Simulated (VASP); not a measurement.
# ZnSnP2 (I-42d) in VASP: a series of runs

The runs below take ZnSnP2 through single point, with PBE.

Everything below comes from runs of VASP 6.6.1. Logs are shortened: lines on timing, memory, paths and dates and some standing lists are left out, and cuts for length are marked.

**1. The cell of the first run**

It takes space group I-42d (No. 122, tetragonal). The conventional cell has a = 5.650 Å, b = 5.650 Å, c = 11.327 Å, α = 90.00°, β = 90.00°, γ = 90.00°. Within 3.1 Å of Zn (site symmetry -4) lie 4 P at 2.38 Å. P (site symmetry 2) has 2 Zn at 2.38 Å and 2 Sn at 2.52 Å within 3.1 Å. Within 3.3 Å of Sn (site symmetry -4) lie 4 P at 2.52 Å.

**2. Single point, PBE**

Contents of INCAR:

```
ALGO = Normal
EDIFF = 1E-6
ENCUT = 500
GGA = PE
GGA_COMPAT = False
ISIF = 2
ISMEAR = -1
LASPH = True
LCHARG = False
LREAL = False
LWAVE = False
NBANDS = 46
NELM = 120
PREC = Accurate
SIGMA = 0.02
```

Contents of KPOINTS:

```
k-points
0
Gamma
  6 6 6
```

Contents of POSCAR:

```
ZnSnP2
1.0
   -2.8252061622      2.8252061622      5.6635792276
    2.8252061622     -2.8252061622      5.6635792276
    2.8252061622      2.8252061622     -5.6635792276
Zn P Sn
2 4 2
Direct
    0.0000000000      0.0000000000      0.0000000000
    0.7500000000      0.2500000000      0.5000000000
    0.3750000000      0.3532621860      0.4782621860
    0.1032621860      0.6250000000     -0.0217378140
    0.8750000000      0.8967378140      0.5217378140
    0.6467378140      0.1250000000      0.0217378140
    0.5000000000      0.5000000000      0.0000000000
    0.2500000000      0.7500000000      0.5000000000
```

Potentials or basis: VASP PAW PBE potentials, release 64 (Zn, P, Sn_d).

Started as:

```console
cat potpaw_PBE.64/Zn/POTCAR potpaw_PBE.64/P/POTCAR potpaw_PBE.64/Sn_d/POTCAR > POTCAR
mpirun -np 1 vasp_std > vasp.out
```

OUTCAR:

```text
EDIFF = 1E-6
   ENCUT = 500
   GGA = PE
   ISIF = 2
   ISMEAR = -1
   LASPH = True
   LREAL = False
   NELM = 120
   PREC = Accurate

 ion  position               nearest neighbor table
   1  0.000  0.000  0.000-   3 2.38   4 2.38   5 2.38   6 2.38
   2  0.750  0.250  0.500-   4 2.38   3 2.38   5 2.38   6 2.38
   3  0.375  0.353  0.478-   1 2.38   2 2.38   7 2.52   8 2.52
   4  0.103  0.625  0.978-   2 2.38   1 2.38   8 2.52   7 2.52
   5  0.875  0.897  0.522-   1 2.38   2 2.38   8 2.52   7 2.52
   6  0.647  0.125  0.022-   1 2.38   2 2.38   7 2.52   8 2.52
   7  0.500  0.500  0.000-   6 2.52   4 2.52   5 2.52   3 2.52
   8  0.250  0.750  0.500-   5 2.52   3 2.52   6 2.52   4 2.52

  LATTYP: Found a body centered tetragonal cell.
 ALAT       =     5.6504123244
 C/A-ratio  =     2.0046605106

  Lattice vectors:

 A1 = (  -2.8252061622,   2.8252061622,   5.6635792276)
 A2 = (   2.8252061622,  -2.8252061622,   5.6635792276)
 A3 = (   2.8252061622,   2.8252061622,  -5.6635792276)

Analysis of symmetry for initial positions (statically):
=====================================================================
 Subroutine PRICEL returns:
 Original cell was already a primitive cell.

 Routine SETGRP: Setting up the symmetry group for a
 body centered tetragonal supercell.

 Subroutine GETGRP returns: Found  8 space group operations
 (whereof  4 operations were pure point group operations)
 out of a pool of 16 trial point group operations.

The static configuration has the point symmetry S_4 .
 The point group associated with its full space group is D_2d.

Analysis of symmetry for dynamics (positions and initial velocities):
=====================================================================
 Subroutine PRICEL returns:
 Original cell was already a primitive cell.

 Routine SETGRP: Setting up the symmetry group for a
 body centered tetragonal supercell.

 Subroutine GETGRP returns: Found  8 space group operations
 (whereof  4 operations were pure point group operations)
 out of a pool of 16 trial point group operations.

The dynamic configuration has the point symmetry S_4 .
 The point group associated with its full space group is D_2d.

 Subroutine INISYM returns: Found  8 space group operations
 (whereof  4 operations are pure point group operations),
 and found     1 'primitive' translations

----------------------------------------------------------------------------------------

                                     Primitive cell

  volume of cell :     180.8220

  direct lattice vectors                    reciprocal lattice vectors
    -2.825206162  2.825206162  5.663579228     0.000000000  0.176978235  0.088283395
     2.825206162 -2.825206162  5.663579228     0.176978235  0.000000000  0.088283395
     2.825206162  2.825206162 -5.663579228     0.176978235  0.176978235  0.000000000

  length of vectors
     6.931068416  6.931068416  6.931068416     0.197775766  0.197775766  0.250285020

  position of ions in fractional coordinates (direct lattice)
     0.000000000  0.000000000  0.000000000
     0.750000000  0.250000000  0.500000000
     0.375000000  0.353262186  0.478262186
     0.103262186  0.625000000  0.978262186
     0.875000000  0.896737814  0.521737814
     0.646737814  0.125000000  0.021737814
     0.500000000  0.500000000  0.000000000
     0.250000000  0.750000000  0.500000000

  ion indices of the primitive-cell ions
   primitive index   ion index
                 1           1
                 2           2
                 3           3
                 4           4
                 5           5
                 6           6
                 7           7
                 8           8

----------------------------------------------------------------------------------------

 KPOINTS: k-points

Automatic generation of k-mesh.
 Grid dimensions read from file:
 generate k-points for:    6    6    6

 Generating k-lattice:

  Cartesian coordinates                     Fractional coordinates (reciprocal lattice)
     0.000000000  0.029496372  0.014713899     0.166666667  0.000000000 -0.000000000
     0.029496372  0.000000000  0.014713899     0.000000000  0.166666667 -0.000000000
     0.029496372  0.029496372  0.000000000     0.000000000  0.000000000  0.166666667

  Length of vectors
     0.032962628  0.032962628  0.041714170

  Shift w.r.t. Gamma in fractional coordinates (k-lattice)
     0.000000000  0.000000000  0.000000000

 Subroutine IBZKPT returns following result:
 ===========================================

 Found     30 irreducible k-points:

 Following reciprocal coordinates:
            Coordinates               Weight
  0.000000  0.000000  0.000000      1.000000
  0.166667  0.000000  0.000000      8.000000
  0.333333  0.000000 -0.000000      8.000000
  0.500000  0.000000  0.000000      4.000000
  0.166667  0.166667  0.000000      8.000000
  0.333333  0.166667  0.000000     16.000000
[... 16 lines left out ...]
 -0.333333 -0.333333  0.166667      8.000000
 -0.166667 -0.333333  0.166667      8.000000
 [... further k-points ...]
   k-points           NKPTS =     30   k-points in BZ     NKDIM =     30   number of bands    NBANDS=     46
   number of dos      NEDOS =    301   number of ions     NIONS =      8
   total plane-waves  NPLWV = 157464
   dimension x,y,z NGX =    54 NGY =   54 NGZ =   54
   dimension x,y,z NGXF=   108 NGYF=  108 NGZF=  108
   ions per type =               2   4   2
   NGX,Y,Z   is equivalent  to a cutoff of  12.95, 12.95, 12.95 a.u.
   NGXF,Y,Z  is equivalent  to a cutoff of  25.90, 25.90, 25.90 a.u.
 SYSTEM =  unknown system
   PREC   = accura    normal or accurate (medium, high low for compatibility)
   ISTART =      0    job   : 0-new  1-cont  2-samecut
   ICHARG =      2    charge: 1-file 2-atom 10-const
   ISPIN  =      1    spin polarized calculation?
   LNONCOLLINEAR =      F non collinear calculations
   LSORBIT =      F    spin-orbit coupling
   LASPH  =      T    aspherical Exc in radial PAW
   ENCUT  =  500.0 eV  36.75 Ry    6.06 a.u.  12.64 12.64 12.64*2*pi/ulx,y,z
   NELM   =    120;   NELMIN=  2; NELMDL= -5     # of ELM steps
   EDIFF  = 0.1E-05   stopping-criterion for ELM
   LREAL  =      F    real-space projection
   EDIFFG = 0.1E-04   stopping-criterion for IOM
   NSW    =      0    number of steps for IOM
   IBRION =     -1    ionic relax: 0-MD 1-quasi-New 2-CG
   NFREE  =      0    steps in history (QN), initial steepest desc. (CG)
   ISIF   =      2    stress and relaxation
   ISYM   =      2    0-nonsym 1-usesym 2-fastsym
   POTIM  = 0.5000    time-step for ionic-motion
   TEBEG  =    0.0;   TEEND  =   0.0 temperature during run
   PSTRESS=    0.0 pullay stress
   NELECT =      72.0000    total number of electrons
   NUPDOWN=      -1.0000    fix difference up-down
   EMIN   =  10.00;   EMAX   =-10.00  energy-range for DOS
   EFERMI =   0.00;   METHOD = LEGACY
   ISMEAR =    -1;   SIGMA  =   0.02  broadening in eV -4-tet -1-fermi 0-gaus
   EFERMI_NEDOS =   21; number of points for ismear=-14 and -15
   IALGO  =     38    algorithm
   IMIX   =      4    mixing-type and parameters
     AMIX     =   0.40;   BMIX     =  1.00
     AMIX_MAG =   1.60;   BMIX_MAG =  1.00
  volume/ion in A,a.u.               =      22.60       152.53
  Fermi-wavevector in a.u.,A,eV,Ry     =   1.204394  2.275975 19.736133  1.450565
  Thomas-Fermi vector in A             =   2.340120
   LORBIT       =      0    0 simple, 1 ext, 2 COOP (PROOUT), +10 PAW based schemes
   GGA     = PE    functional components
   LHFCALC =     F    Hartree Fock is set to
   AEXX    =    0.0000 exact exchange contribution
   IVDW    =     0    specifies the selected vdW correction
   LEPSILON=     F    determine dielectric tensor
   LRPA    =     F    only Hartree local field effects (RPA)
 non-spin polarized calculation
  energy-cutoff  :      500.00
  volume of cell :      180.82
 maximum number of plane-waves:      4616
 NGX is ok and might be reduce to    54
   NGX = 25   NGY = 25   NGZ = 25

 number of electron      72.0000018 magnetization

 Free energy of the ion-electron system (eV)
  ---------------------------------------------------
  ext. energy  EPLUGINS =         0.00000000
  ---------------------------------------------------
  free energy    TOTEN  =       -33.02628409 eV

  energy without entropy =      -33.02628409  energy(sigma->0) =      -33.02628409

 E-fermi :   5.1513     XC(G=0):  -9.5401

 val. band max:        4.6771495546   @ k =   0.0000   0.0000   0.0000
 cond. band min:       5.5210544416   @ k =   0.0000   0.0000   0.0000
 fundamental gap:      0.8439048870
 Fermi energy:         5.1512915201

 k-point     1 :       0.0000    0.0000    0.0000
  band No.  band energies     occupation
      1     -16.8910      2.00000
      2     -16.8910      2.00000
      3     -16.8907      2.00000
      4     -16.8714      2.00000
      5     -16.8606      2.00000
      6     -16.8606      2.00000
[... 38 lines left out ...]
     45       9.4169      0.00000
     46       9.4892      0.00000

 k-point     2 :       0.1667    0.0000    0.0000
  band No.  band energies     occupation
      1     -16.8929      2.00000
      2     -16.8899      2.00000
      3     -16.8891      2.00000
      4     -16.8721      2.00000
      5     -16.8627      2.00000
      6     -16.8595      2.00000
[... 38 lines left out ...]
     45       9.1905      0.00000
     46       9.7424      0.00000

 k-point     3 :       0.3333    0.0000   -0.0000
  band No.  band energies     occupation
      1     -16.8945      2.00000
      2     -16.8890      2.00000
      3     -16.8863      2.00000
      4     -16.8729      2.00000
      5     -16.8675      2.00000
      6     -16.8576      2.00000
[... 1018 lines left out ...]
     45       9.6180      0.00000
     46       9.9262      0.00000

 k-point    24 :      -0.1667   -0.3333    0.1667
  band No.  band energies     occupation
      1     -16.8946      2.00000
      2     -16.8929      2.00000
      3     -16.8877      2.00000
      4     -16.8742      2.00000
      5     -16.8597      2.00000
      6     -16.8570      2.00000
[... 38 lines left out ...]
     45       9.0856      0.00000
     46       9.5574      0.00000

 [... further k-points ...]

------------------------ aborting loop because EDIFF is reached ----------------------------------------

  FORCE on cell =-STRESS in cart. coord.  units (eV):
  Direction    XX          YY          ZZ          XY          YZ          ZX
  --------------------------------------------------------------------------------------
  -------------------------------------------------------------------------------------
  Total        2.2656587      2.2656587      2.2517814      0.0000000      0.0000000      0.0000000
  in kB       20.0749197     20.0749197     19.9519592      0.0000000      0.0000000      0.0000000
  external PRESSURE =      20.0339329 kB  Pullay stress =       0.0000000 kB

 VOLUME and BASIS-vectors are now :
 -----------------------------------------------------------------------------
  energy-cutoff  :      500.00
  volume of cell :      180.82
      direct lattice vectors                 reciprocal lattice vectors
    -2.825206162  2.825206162  5.663579228     0.000000000  0.176978235  0.088283395
     2.825206162 -2.825206162  5.663579228     0.176978235  0.000000000  0.088283395
     2.825206162  2.825206162 -5.663579228     0.176978235  0.176978235  0.000000000

 POSITION                                       TOTAL-FORCE (eV/Angst)
 -----------------------------------------------------------------------------------
      0.00000      0.00000      0.00000         0.000000      0.000000     -0.000000
      0.00000      2.82521      2.83179         0.000000      0.000000     -0.000000
      1.28978      1.41260      1.41589        -0.062881      0.000000      0.000000
      4.23781      1.28978     -1.41589        -0.000000     -0.062881      0.000000
      1.53543      1.41260      7.07947         0.062881      0.000000     -0.000000
     -1.41260      1.53543      4.24768        -0.000000      0.062881     -0.000000
      0.00000      0.00000      5.66358        -0.000000      0.000000      0.000000
      2.82521      0.00000      2.83179        -0.000000      0.000000      0.000000
 -----------------------------------------------------------------------------------
    total drift:                                0.000001      0.000001      0.000001

  FREE ENERGIE OF THE ION-ELECTRON SYSTEM (eV)
  ---------------------------------------------------
  free  energy   TOTEN  =       -33.0262840900 eV

  energy  without entropy=      -33.0262840899  energy(sigma->0) =      -33.02628409
```

It took 4.4 min on 1 thread of Intel Xeon Platinum 8488C (Sapphire Rapids), shared host; peak memory 0.51 GiB.

Results:

* Free energy: -33.0263 eV
* Pressure: 2.0 GPa
* Largest force: 0.063 eV/Å
* Band gap on the k mesh: 0.84 eV

Forces on the atoms (eV/Å):
```
Zn   0.000  0.000  0.000
Zn   0.000  0.000  0.000
P   -0.063  0.000  0.000
P    0.000 -0.063  0.000
P    0.063  0.000  0.000
P    0.000  0.063  0.000
Sn   0.000  0.000  0.000
Sn   0.000  0.000  0.000
```

Levels at points of the mesh, in eV from the valence-band top:
```csv
k point,band 34,band 35,band 36,band 37,band 38,band 39
"(0.00, 0.00, 0.00)",0.00,0.00,0.00,0.84,1.42,1.64
"(0.50, 0.00, 0.00)",-1.88,-1.46,-0.97,2.49,2.64,2.79
"(0.50, 0.50, 0.00)",-1.08,-0.80,-0.80,1.14,1.14,2.89
"(0.50, 0.50, 0.50)",-1.69,-1.37,-1.37,1.40,1.40,1.41
```

Caveat: spin-orbit coupling is left out, which moves the levels of the heavy elements.

**3. Single point, PBE**

This run uses another cell than the first one, of 23.24 Å³/atom.

Contents of INCAR:

```
SYSTEM = ZnSnP2
  ALGO = Normal
  EDIFF = 1E-6
  ENCUT = 500
  GGA = PE
  GGA_COMPAT = .FALSE.
  ISIF = 2
  ISMEAR = -1
  LASPH = .TRUE.
  LCHARG = .FALSE.
  LREAL = .FALSE.
  LWAVE = .FALSE.
  NBANDS = 46
  NELM = 120
  PREC = Accurate
  SIGMA = 0.02
```

Contents of KPOINTS:

```
k-points
0
G
  6 6 6
  0 0 0
```

Contents of POSCAR:

```
ZnSnP2
1.0
   -2.8511659482      2.8511659482      5.7173610534
    2.8511659482     -2.8511659482      5.7173610534
    2.8511659482      2.8511659482     -5.7173610534
Zn P Sn
2 4 2
Direct
    0.0000000000      0.0000000000      0.0000000000
    0.7500000000      0.2500000000      0.5000000000
    0.3750000000      0.3527996234      0.4777996234
    0.1027996234      0.6250000000     -0.0222003766
    0.8750000000      0.8972003766      0.5222003766
    0.6472003766      0.1250000000      0.0222003766
    0.5000000000      0.5000000000      0.0000000000
    0.2500000000      0.7500000000      0.5000000000
```

Potentials or basis: VASP PAW PBE potentials, release 64 (Zn, P, Sn_d).

Started as:

```console
cat potpaw_PBE.64/Zn/POTCAR potpaw_PBE.64/P/POTCAR potpaw_PBE.64/Sn_d/POTCAR > POTCAR
mpirun -np 1 vasp_std > vasp.out
```

Wall time 5.1 min (1 thread of Intel Xeon Platinum 8488C (Sapphire Rapids), shared host); peak memory 0.52 GiB.

It converged, with:

| Item | Value |
| --- | --- |
| Free energy | -33.0583 eV |
| Pressure | 0.0 GPa |
| Largest force | 0.023 eV/Å |
| Band gap on the k mesh | 0.69 eV |

Forces on the atoms (eV/Å):
```
Zn   0.000  0.000  0.000
Zn   0.000  0.000  0.000
P    0.023  0.000  0.000
P    0.000  0.023  0.000
P   -0.023  0.000  0.000
P    0.000 -0.023  0.000
Sn   0.000  0.000  0.000
Sn   0.000  0.000  0.000
```

Levels at points of the mesh, in eV from the valence-band top:
| k point | band 34 | band 35 | band 36 | band 37 | band 38 | band 39 |
| --- | --- | --- | --- | --- | --- | --- |
| (0.00, 0.00, 0.00) | 0.00 | 0.00 | 0.00 | 0.69 | 1.47 | 1.63 |
| (0.50, 0.00, 0.00) | -1.80 | -1.40 | -0.93 | 2.39 | 2.56 | 2.78 |
| (0.50, 0.50, 0.00) | -1.04 | -0.76 | -0.76 | 1.06 | 1.06 | 2.85 |
| (0.50, 0.50, 0.50) | -1.63 | -1.30 | -1.30 | 1.38 | 1.38 | 1.46 |

Caveat: spin-orbit coupling is left out, which moves the levels of the heavy elements. A k mesh can miss the band edges.
